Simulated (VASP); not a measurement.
# CaF2 in VASP: further runs

CaF2 is run at these levels: PBE; tasks: single point.

Everything below comes from runs of VASP 6.6.1. Logs are shortened: lines on timing, memory, paths and dates and some standing lists are left out, and cuts for length are marked.

### 1 The cell of the first run

The cell holds a slab with vacuum, 36 atoms: a = 7.793 Å, b = 7.793 Å, c = 26.347 Å, α = 90.00°, β = 90.00°, γ = 120.00°.

### 2 Single point, PBE

Input file INCAR:

```
SYSTEM = CaF2
  ALGO = Normal
  DIPOL = 0.5 0.5 0.455
  EDIFF = 1E-6
  ENCUT = 520
  GGA = PE
  GGA_COMPAT = .False.
  IDIPOL = 3
  ISIF = 2
  ISMEAR = 0
  LASPH = .True.
  LCHARG = .True.
  LDIPOL = .True.
  LELF = .True.
  LREAL = Auto
  LVACPOTAV = .True.
  LVHAR = .True.
  LWAVE = .False.
  NBANDS = 168
  NELM = 120
  NELMDL = -8
  PREC = Accurate
  SIGMA = 0.05
```

Input file KPOINTS:

```
k-points
0
Gamma
  2 2 1
  0 0 0
```

Input file POSCAR:

```
CaF2
1.0
    7.7929342664      0.0000000000      0.0000000000
   -3.8964671332      6.7488790447      0.0000000000
    0.0000000000      0.0000000000     26.3468302299
F Ca
24 12
Direct
    0.5000000000      0.5000000000      0.3036418396
    0.5000000000      0.0000000000      0.3036418396
    0.0000000000      0.5000000000      0.3036418396
    0.0000000000      0.0000000000      0.3036418396
    0.6666666667      0.3333333333      0.3640182125
    0.6666666667      0.8333333333      0.3640182125
    0.1666666667      0.3333333333      0.3640182125
    0.1666666667      0.8333333333      0.3640182125
    0.8333333333      0.6666666667      0.4243945854
    0.8333333333      0.1666666667      0.4243945854
    0.3333333333      0.6666666667      0.4243945854
    0.3333333333      0.1666666667      0.4243945854
   -0.0015869395      0.5015795887      0.4848654597
   -0.0015795887     -0.0031665282      0.4848654597
    0.5031665282      0.5015869395      0.4848654597
    0.5000000000      0.0000000000      0.4847831783
    0.1710397781      0.8355112481      0.5459518723
    0.1666666667      0.3333333333      0.5415506642
    0.6644887519      0.8355285300      0.5459518723
    0.6644714700      0.3289602219      0.5459518723
    0.3242066559      0.6483307100      0.6071099986
    0.3241240541      0.1757933441      0.6071099986
    0.8333333333      0.6666666667      0.6063950089
    0.8516692900      0.1758759459      0.6071099986
    0.3333333333      0.1666666667      0.3338300261
    0.3333333333      0.6666666667      0.3338300261
    0.8333333333      0.1666666667      0.3338300261
    0.8333333333      0.6666666667      0.3338300261
    0.6660058735      0.3320076419      0.4547478931
    0.6660017684      0.8339941265      0.4547478931
    0.1666666667      0.3333333333      0.4537758990
    0.1679923581      0.8339982316      0.4547478931
    0.0010585766      0.4989832507      0.5739329082
    0.0010167493      0.0020753258      0.5739329082
    0.4979246742      0.4989414234      0.5739329082
    0.5000000000      0.0000000000      0.5787367053
```

Potentials or basis: VASP PAW PBE potentials, release 64 (F, Ca_sv).

On the command line:

```
$ cat potpaw_PBE.64/F/POTCAR potpaw_PBE.64/Ca_sv/POTCAR > POTCAR
$ mpirun -np 1 vasp_std > vasp.out
```

OUTCAR:

```text
SYSTEM = CaF2
   EDIFF = 1E-6
   ENCUT = 520
   GGA = PE
   ISIF = 2
   ISMEAR = 0
   LASPH = .True.
   LREAL = Auto
   NELM = 120
   NELMDL = -8
   PREC = Accurate

 ion  position               nearest neighbor table
   1  0.500  0.500  0.304-  25 2.39  28 2.39  26 2.39
   2  0.500  0.000  0.304-  26 2.39  27 2.39  25 2.39
   3  0.000  0.500  0.304-  27 2.39  26 2.39  28 2.39
   4  0.000  0.000  0.304-  28 2.39  25 2.39  27 2.39
   5  0.667  0.333  0.364-  27 2.39  28 2.39  25 2.39  29 2.39
   6  0.667  0.833  0.364-  28 2.39  27 2.39  26 2.39  30 2.39
   7  0.167  0.333  0.364-  31 2.36  25 2.39  26 2.39  27 2.39
   8  0.167  0.833  0.364-  26 2.39  25 2.39  28 2.39  32 2.39
   9  0.833  0.667  0.424-  28 2.39  30 2.40  29 2.40  32 2.40
  10  0.833  0.167  0.424-  31 2.38  29 2.38  30 2.38  27 2.39
[... 8 lines left out ...]
  19  0.664  0.836  0.546-  36 2.38  34 2.39  35 2.39  30 2.40
  20  0.664  0.329  0.546-  36 2.38  35 2.39  33 2.39  29 2.40
  21  0.324  0.648  0.607-  35 2.35  33 2.35  36 2.49
  22  0.324  0.176  0.607-  34 2.35  35 2.35  36 2.49
  23  0.833  0.667  0.606-  34 2.42  35 2.42  33 2.42
  24  0.852  0.176  0.607-  33 2.35  34 2.35  36 2.49
  25  0.333  0.167  0.334-   7 2.39  12 2.39   8 2.39   5 2.39   1 2.39   4 2.39   2 2.39
  26  0.333  0.667  0.334-   8 2.39  11 2.39   7 2.39   6 2.39   2 2.39   3 2.39   1 2.39
  27  0.833  0.167  0.334-   5 2.39  10 2.39   6 2.39   7 2.39   3 2.39   2 2.39   4 2.39
  28  0.833  0.667  0.334-   6 2.39   9 2.39   5 2.39   8 2.39   4 2.39   1 2.39   3 2.39
  29  0.666  0.332  0.455-  16 2.38  13 2.38  15 2.38  10 2.38  12 2.38   5 2.39   9 2.40  20 2.40

  30  0.666  0.834  0.455-  16 2.38  15 2.38  14 2.38  11 2.38  10 2.38   6 2.39   9 2.40  19 2.40

  31  0.167  0.333  0.454-  18 2.31   7 2.36  12 2.38  11 2.38  10 2.38  14 2.41  15 2.41  13 2.41

  32  0.168  0.834  0.455-  16 2.38  14 2.38  13 2.38  12 2.38  11 2.38   8 2.39   9 2.40  17 2.40

  33  0.001  0.499  0.574-  13 2.35  24 2.35  21 2.35  17 2.39  20 2.39  18 2.39  23 2.42
  34  0.001  0.002  0.574-  14 2.35  22 2.35  24 2.35  19 2.39  17 2.39  18 2.39  23 2.42
  35  0.498  0.499  0.574-  15 2.35  21 2.35  22 2.35  20 2.39  19 2.39  18 2.39  23 2.42
  36  0.500  0.000  0.579-  20 2.38  17 2.38  19 2.38  16 2.48  21 2.49  24 2.49  22 2.49

  LATTYP: Found a hexagonal cell.
 ALAT       =     7.7929342664
 C/A-ratio  =     3.3808613456

  Lattice vectors:

 A1 = (   7.7929342664,   0.0000000000,   0.0000000000)
 A2 = (  -3.8964671332,   6.7488790447,   0.0000000000)
 A3 = (   0.0000000000,   0.0000000000,  26.3468302299)

Analysis of symmetry for initial positions (statically):
=====================================================================
 Subroutine PRICEL returns:
 Original cell was already a primitive cell.

 Routine SETGRP: Setting up the symmetry group for a
 hexagonal supercell.

 Subroutine GETGRP returns: Found  3 space group operations
 (whereof  1 operations were pure point group operations)
 out of a pool of 24 trial point group operations.

The static configuration has the point symmetry C_1 .
 The point group associated with its full space group is C_3 .

Analysis of symmetry for dynamics (positions and initial velocities):
=====================================================================
 Subroutine PRICEL returns:
 Original cell was already a primitive cell.

 Routine SETGRP: Setting up the symmetry group for a
 hexagonal supercell.

 Subroutine GETGRP returns: Found  3 space group operations
 (whereof  1 operations were pure point group operations)
 out of a pool of 24 trial point group operations.

The dynamic configuration has the point symmetry C_1 .
 The point group associated with its full space group is C_3 .

 Subroutine INISYM returns: Found  3 space group operations
 (whereof  1 operations are pure point group operations),
 and found     1 'primitive' translations

----------------------------------------------------------------------------------------

                                     Primitive cell

  volume of cell :    1385.6739

  direct lattice vectors                    reciprocal lattice vectors
     7.792934266  0.000000000  0.000000000     0.128321370  0.074086377  0.000000000
    -3.896467133  6.748879045  0.000000000     0.000000000  0.148172755  0.000000000
     0.000000000  0.000000000 26.346830230     0.000000000  0.000000000  0.037955230

  length of vectors
     7.792934266  7.792934266 26.346830230     0.148172755  0.148172755  0.037955230

  position of ions in fractional coordinates (direct lattice)
     0.500000000  0.500000000  0.303641840
     0.500000000  0.000000000  0.303641840
     1.000000000  0.500000000  0.303641840
     0.000000000  0.000000000  0.303641840
     0.666666667  0.333333333  0.364018212
     0.666666667  0.833333333  0.364018212
[... 28 lines left out ...]
     0.497924674  0.498941423  0.573932908
     0.500000000  0.000000000  0.578736705

  ion indices of the primitive-cell ions
   primitive index   ion index
                 1           1
                 2           2
                 3           3
                 4           4
                 5           5
                 6           6
[... 28 lines left out ...]
                35          35
                36          36

----------------------------------------------------------------------------------------

 KPOINTS: k-points

Automatic generation of k-mesh.
 Grid dimensions read from file:
 generate k-points for:    2    2    1

 Generating k-lattice:

  Cartesian coordinates                     Fractional coordinates (reciprocal lattice)
     0.064160685  0.037043189  0.000000000     0.500000000 -0.000000000  0.000000000
     0.000000000  0.074086377  0.000000000     0.000000000  0.500000000  0.000000000
     0.000000000  0.000000000  0.037955230     0.000000000  0.000000000  1.000000000

  Length of vectors
     0.074086377  0.074086377  0.037955230

  Shift w.r.t. Gamma in fractional coordinates (k-lattice)
     0.000000000  0.000000000  0.000000000

 Subroutine IBZKPT returns following result:
 ===========================================

 Found      2 irreducible k-points:

 Following reciprocal coordinates:
            Coordinates               Weight
  0.000000  0.000000  0.000000      1.000000
  0.500000 -0.000000  0.000000      3.000000
   k-points           NKPTS =      2   k-points in BZ     NKDIM =      2   number of bands    NBANDS=    168
   number of dos      NEDOS =    301   number of ions     NIONS =     36
   total plane-waves  NPLWV = 705600
   dimension x,y,z NGX =    60 NGY =   60 NGZ =  196
   dimension x,y,z NGXF=   120 NGYF=  120 NGZF=  392
   ions per type =              24  12
   NGX,Y,Z   is equivalent  to a cutoff of  12.80, 12.80, 12.37 a.u.
   NGXF,Y,Z  is equivalent  to a cutoff of  25.60, 25.60, 24.73 a.u.
 SYSTEM =  CaF2
   PREC   = accura    normal or accurate (medium, high low for compatibility)
   ISTART =      0    job   : 0-new  1-cont  2-samecut
   ICHARG =      2    charge: 1-file 2-atom 10-const
   ISPIN  =      1    spin polarized calculation?
   LNONCOLLINEAR =      F non collinear calculations
   LSORBIT =      F    spin-orbit coupling
   LASPH  =      T    aspherical Exc in radial PAW
   ENCUT  =  520.0 eV  38.22 Ry    6.18 a.u.  14.49 14.49 48.99*2*pi/ulx,y,z
   NELM   =    120;   NELMIN=  2; NELMDL= -8     # of ELM steps
   EDIFF  = 0.1E-05   stopping-criterion for ELM
   LREAL  =      T    real-space projection
   EDIFFG = 0.1E-04   stopping-criterion for IOM
   NSW    =      0    number of steps for IOM
   IBRION =     -1    ionic relax: 0-MD 1-quasi-New 2-CG
   NFREE  =      0    steps in history (QN), initial steepest desc. (CG)
   ISIF   =      2    stress and relaxation
   ISYM   =      2    0-nonsym 1-usesym 2-fastsym
   POTIM  = 0.5000    time-step for ionic-motion
   TEBEG  =    0.0;   TEEND  =   0.0 temperature during run
   PSTRESS=    0.0 pullay stress
   NELECT =     288.0000    total number of electrons
   NUPDOWN=      -1.0000    fix difference up-down
   EMIN   =  10.00;   EMAX   =-10.00  energy-range for DOS
   EFERMI =   0.00;   METHOD = LEGACY
   ISMEAR =     0;   SIGMA  =   0.05  broadening in eV -4-tet -1-fermi 0-gaus
   EFERMI_NEDOS =   21; number of points for ismear=-14 and -15
   IALGO  =     38    algorithm
   IMIX   =      4    mixing-type and parameters
     AMIX     =   0.40;   BMIX     =  1.00
     AMIX_MAG =   1.60;   BMIX_MAG =  1.00
  volume/ion in A,a.u.               =      38.49       259.75
  Fermi-wavevector in a.u.,A,eV,Ry     =   0.969733  1.832529 12.794664  0.940381
  Thomas-Fermi vector in A             =   2.099809
   LORBIT       =      0    0 simple, 1 ext, 2 COOP (PROOUT), +10 PAW based schemes
   GGA     = PE    functional components
   LHFCALC =     F    Hartree Fock is set to
   AEXX    =    0.0000 exact exchange contribution
   IVDW    =     0    specifies the selected vdW correction
   LEPSILON=     F    determine dielectric tensor
   LRPA    =     F    only Hartree local field effects (RPA)
 non-spin polarized calculation
 Gauss-broadening in eV      SIGMA  =   0.05
  energy-cutoff  :      520.00
  volume of cell :     1385.67
 maximum number of plane-waves:     37303
 NGX is ok and might be reduce to    60
   NGX = 29   NGY = 29   NGZ = 97

 dipolmoment           0.000000      0.000000     -0.000001 electrons x Angstroem

 number of electron     287.9999771 magnetization

 dipolmoment           0.000000      0.000000      0.085364 electrons x Angstroem

 Free energy of the ion-electron system (eV)
  ---------------------------------------------------
  ext. energy  EPLUGINS =         0.00000000
  ---------------------------------------------------
  free energy    TOTEN  =      -205.58465216 eV

  energy without entropy =     -205.58465216  energy(sigma->0) =     -205.58465216

 E-fermi :  -5.0602     XC(G=0):  -3.8854

 val. band max:       -5.3785954973   @ k =   0.0000   0.0000   0.0000
 cond. band min:       1.0540784677   @ k =   0.0000   0.0000   0.0000
 fundamental gap:      6.4326739650
 Fermi energy:        -5.0602248891

 k-point     1 :       0.0000    0.0000    0.0000
  band No.  band energies     occupation
      1     -42.3689      2.00000
      2     -41.9824      2.00000
      3     -41.9668      2.00000
      4     -41.9668      2.00000
      5     -41.9459      2.00000
      6     -41.7615      2.00000
[... 148 lines left out ...]
    155       2.9807      0.00000
    156       3.0487      0.00000

 k-point     2 :       0.5000   -0.0000    0.0000
  band No.  band energies     occupation
      1     -42.3688      2.00000
      2     -41.9760      2.00000
      3     -41.9722      2.00000
      4     -41.9668      2.00000
      5     -41.9469      2.00000
      6     -41.7542      2.00000
[... 148 lines left out ...]
    155       2.8919      0.00000
    156       2.9044      0.00000
 [bands above 156 left out]

------------------------ aborting loop because EDIFF is reached ----------------------------------------

  FORCE on cell =-STRESS in cart. coord.  units (eV):
  Direction    XX          YY          ZZ          XY          YZ          ZX
  --------------------------------------------------------------------------------------
  -------------------------------------------------------------------------------------
  Total      -10.7489117    -10.7489117     -0.7028250     -0.0000001      0.0000000     -0.0000000
  in kB      -12.4283664    -12.4283664     -0.8126373     -0.0000002      0.0000000     -0.0000000
  external PRESSURE =      -8.5564567 kB  Pullay stress =       0.0000000 kB

 VOLUME and BASIS-vectors are now :
 -----------------------------------------------------------------------------
  energy-cutoff  :      520.00
  volume of cell :     1385.67
      direct lattice vectors                 reciprocal lattice vectors
     7.792934266  0.000000000  0.000000000     0.128321370  0.074086377  0.000000000
    -3.896467133  6.748879045  0.000000000     0.000000000  0.148172755  0.000000000
     0.000000000  0.000000000 26.346830230     0.000000000  0.000000000  0.037955230

 POSITION                                       TOTAL-FORCE (eV/Angst)
 -----------------------------------------------------------------------------------
      1.94823      3.37444      8.00000        -0.007578     -0.004375     -0.091397
      3.89647      0.00000      8.00000         0.000000      0.000000     -0.092264
     -1.94823      3.37444      8.00000         0.007578     -0.004375     -0.091397
      0.00000      0.00000      8.00000         0.000000      0.008750     -0.091397
      3.89647      2.24963      9.59073         0.000005     -0.015490      0.055900
      1.94823      5.62407      9.59073        -0.013417      0.007741      0.055900
[... 28 lines left out ...]
      1.93619      3.36730     15.12131         0.030670      0.018192      0.236899
      3.89647      0.00000     15.24788         0.000000      0.000000     -0.267579
 -----------------------------------------------------------------------------------
    total drift:                               -0.000010      0.000003      0.003467

  FREE ENERGIE OF THE ION-ELECTRON SYSTEM (eV)
  ---------------------------------------------------
  free  energy   TOTEN  =      -205.5846521584 eV

  energy  without entropy=     -205.5846521584  energy(sigma->0) =     -205.58465216

 vacuum level on the upper side and lower side of the slab         2.698         2.404
```

Run time: 21 min. Hardware: 1 thread of Intel Xeon Platinum 8559C (Emerald Rapids), shared host; peak memory 1.3 GiB.

Results:

| Item | Value |
| --- | --- |
| Free energy | -205.5847 eV |
| Largest force | 0.385 eV/Å |
| Band gap on the k mesh | 6.43 eV |

Forces on the atoms (eV/Å):
```
F   -0.008 -0.004 -0.091
F    0.000  0.000 -0.092
F    0.008 -0.004 -0.091
F    0.000  0.009 -0.091
F    0.000 -0.015  0.056
F   -0.013  0.008  0.056
F    0.000  0.000  0.010
F    0.013  0.008  0.056
F    0.000  0.000 -0.095
F    0.016  0.009 -0.062
F    0.000 -0.018 -0.062
F   -0.016  0.009 -0.062
F   -0.004  0.003 -0.025
F    0.000 -0.005 -0.025
F    0.004  0.002 -0.025
F    0.000  0.000  0.133
F    0.106  0.062 -0.009
F    0.000  0.000 -0.013
F   -0.107  0.061 -0.009
F    0.000 -0.123 -0.009
F   -0.001  0.382 -0.044
F    0.331 -0.191 -0.044
F    0.000  0.000 -0.157
F   -0.331 -0.192 -0.044
Ca   0.016 -0.009  0.057
Ca   0.000  0.019  0.057
Ca  -0.016 -0.009  0.057
Ca   0.000  0.000  0.109
Ca   0.000  0.035 -0.002
Ca   0.031 -0.018 -0.002
Ca   0.000  0.000  0.024
Ca  -0.030 -0.018 -0.002
Ca  -0.031  0.017  0.237
Ca   0.000 -0.036  0.237
Ca   0.031  0.018  0.237
Ca   0.000  0.000 -0.268
```

Caveat: the k points lie up to 0.47 Å⁻¹ apart.

### 3 Single point, PBE

This run uses another cell than the first one.

Input file INCAR:

```
SYSTEM = CaF2
  PREC = Accurate
  ENCUT = 520
  EDIFF = 1E-6
  ISMEAR = 0
  SIGMA = 0.05
  LREAL = Auto
  LASPH = .TRUE.
  NELM = 120
  ALGO = Normal
  ISIF = 2
  LWAVE = .FALSE.
  LCHARG = .TRUE.
  LDIPOL = .TRUE.
  IDIPOL = 3
  DIPOL = 0.5 0.5 0.500
  GGA = PE
  LELF = .TRUE.
  LVHAR = .TRUE.
  LVACPOTAV = .TRUE.
  NBANDS = 168
  GGA_COMPAT = .FALSE.
  NELMDL = -8
```

Input file KPOINTS:

```
regular mesh
0
G
  2 2 1
  0 0 0
```

Input file POSCAR:

```
CaF2
1.0
    7.7929342729      0.0000000000      0.0000000000
   -3.8964671365      6.7488790504      0.0000000000
    0.0000000000      0.0000000000     23.9536302365
F Ca
24 12
Direct
    0.5000000000      0.5000000000      0.3339786045
    0.5000000000      0.0000000000      0.3339786045
    0.0000000000      0.5000000000      0.3339786045
    0.0000000000      0.0000000000      0.3339786045
    0.6666666667      0.3333333333      0.4003871627
    0.6666666667      0.8333333333      0.4003871627
    0.1666666667      0.3333333333      0.4003871627
    0.1666666667      0.8333333333      0.4003871627
    0.8333333333      0.6666666667      0.4667957209
    0.8333333333      0.1666666667      0.4667957209
    0.3333333333      0.6666666667      0.4667957209
    0.3333333333      0.1666666667      0.4667957209
    0.0000000000      0.5000000000      0.5333716126
    0.0000000000      0.0000000000      0.5333716126
    0.5000000000      0.5000000000      0.5333716126
    0.5000000000      0.0000000000      0.5333716126
    0.1666666667      0.8333333333      0.5989770414
    0.1666666667      0.3333333333      0.5989770414
    0.6666666667      0.8333333333      0.5989770414
    0.6666666667      0.3333333333      0.5989770414
    0.3333333333      0.6666666667      0.6662900308
    0.3333333333      0.1666666667      0.6662900308
    0.8333333333      0.6666666667      0.6662900308
    0.8333333333      0.1666666667      0.6662900308
    0.3333333333      0.1666666667      0.3671828836
    0.3333333333      0.6666666667      0.3671828836
    0.8333333333      0.1666666667      0.3671828836
    0.8333333333      0.6666666667      0.3671828836
    0.6666666667      0.3333333333      0.4999127631
    0.6666666667      0.8333333333      0.4999127631
    0.1666666667      0.3333333333      0.4999127631
    0.1666666667      0.8333333333      0.4999127631
    0.0000000000      0.5000000000      0.6323401035
    0.0000000000      0.0000000000      0.6323401035
    0.5000000000      0.5000000000      0.6323401035
    0.5000000000      0.0000000000      0.6323401035
```

Potentials or basis: VASP PAW PBE potentials, release 64 (F, Ca_sv).

On the command line:

```
$ cat potpaw_PBE.64/F/POTCAR potpaw_PBE.64/Ca_sv/POTCAR > POTCAR
$ mpirun -np 1 vasp_std > vasp.out
```

Wall time 35 min (1 thread of Intel Xeon Platinum 8375C at 2.90GHz (Ice Lake), shared host); peak memory 1.3 GiB.

It converged, with:

```
Free energy            : -205.6808 eV
Largest force          : 0.085 eV/Å
Band gap on the k mesh : 6.55 eV
```

Forces in eV/Å, atoms in the order of the input:
```
F    0.000  0.000 -0.085
F    0.000  0.000 -0.085
F    0.000  0.000 -0.085
F    0.000  0.000 -0.085
F    0.000  0.000  0.048
F    0.000  0.000  0.048
F    0.000  0.000  0.048
F    0.000  0.000  0.048
F    0.000  0.000 -0.076
F    0.000  0.000 -0.076
F    0.000  0.000 -0.076
F    0.000  0.000 -0.076
F    0.000  0.000  0.007
F    0.000  0.000  0.007
F    0.000  0.000  0.007
F    0.000  0.000  0.007
F    0.000  0.000 -0.011
F    0.000  0.000 -0.011
F    0.000  0.000 -0.011
F    0.000  0.000 -0.011
F    0.000  0.000  0.009
F    0.000  0.000  0.009
F    0.000  0.000  0.009
F    0.000  0.000  0.009
Ca   0.000  0.000  0.071
Ca   0.000  0.000  0.071
Ca   0.000  0.000  0.071
Ca   0.000  0.000  0.071
Ca   0.000  0.000  0.011
Ca   0.000  0.000  0.011
Ca   0.000  0.000  0.011
Ca   0.000  0.000  0.011
Ca   0.000  0.000  0.025
Ca   0.000  0.000  0.025
Ca   0.000  0.000  0.025
Ca   0.000  0.000  0.025
```

Levels at points of the mesh, in eV from the valence-band top:
| k point | band 141 | band 142 | band 143 | band 144 | band 145 | band 146 | band 147 | band 148 |
| --- | --- | --- | --- | --- | --- | --- | --- | --- |
| (0.00, 0.00, 0.00) | -0.08 | 0.00 | 0.00 | 0.00 | 6.55 | 6.76 | 7.82 | 8.02 |
| (0.50, 0.00, 0.00) | -0.10 | -0.10 | -0.02 | -0.02 | 7.42 | 7.42 | 7.57 | 7.57 |

Caveat: the k points lie up to 0.47 Å⁻¹ apart.
